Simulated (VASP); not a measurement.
Wanted: the native input for a VASP 6.6.1 run.

- Task: single point
- Functional: PBEsol
- Dispersion: D4
- Potentials or basis: VASP PAW PBE potentials, release 64 (W_sv)
- Cutoff: 500 eV
- k mesh: 20 × 20 × 20
- Occupations: gaussian, width 0.15 eV
- Spin: no spin polarisation
- Dipole correction: no
- Further INCAR settings: ALGO = Normal; EDIFF = 1e-06; NBANDS = 13

The structure of W lies in POSCAR:

```
W
1.0
   -1.5973000000      1.5973000000      1.5973000000
    1.5973000000     -1.5973000000      1.5973000000
    1.5973000000      1.5973000000     -1.5973000000
W
1
Direct
    0.0000000000      0.0000000000      0.0000000000
```

These files were run (other wordings do the same):

INCAR

```
PREC     = Accurate       # precision mode
ENCUT    = 500            # plane-wave cutoff, eV
EDIFF    = 1E-6           # SCF threshold, eV
ISMEAR   = 0              # smearing method
SIGMA    = 0.15           # smearing width, eV
LREAL    = False          # projectors in reciprocal space
LASPH    = True           # aspherical terms in the spheres
NELM     = 120            # most SCF steps
ALGO     = Normal         # electronic algorithm
ISIF     = 2              # what is computed and relaxed
LWAVE    = False          # write WAVECAR
LCHARG   = False          # write CHGCAR
GGA      = PS             # functional
IVDW     = 13             # dispersion correction
NBANDS   = 13             # bands
GGA_COMPAT= False
```

KPOINTS

```
Automatic mesh
0
Gamma
  20 20 20
```

Potentials or basis: VASP PAW PBE potentials, release 64 (W_sv).

Run with:

```bash
$ cat potpaw_PBE.64/W_sv/POTCAR > POTCAR
$ mpirun -np 1 vasp_std > vasp.out
```

Results of the run:

The pressure is -14.7 GPa. The band gap on the k mesh is zero (bands 7 and 8 overlap by 6.16 eV) and the dispersion energy per atom is -0.410 eV.

Caveat: the cell stands under tension; the PAW data sets were made with another functional, which shifts forces and pressure a little; spin-orbit coupling is left out, which moves the levels of the heavy elements.

Wall time 28 s on 1 thread of Intel(R) Xeon(R) Processor (Emerald Rapids), on a shared host, peak memory 0.16 GiB.
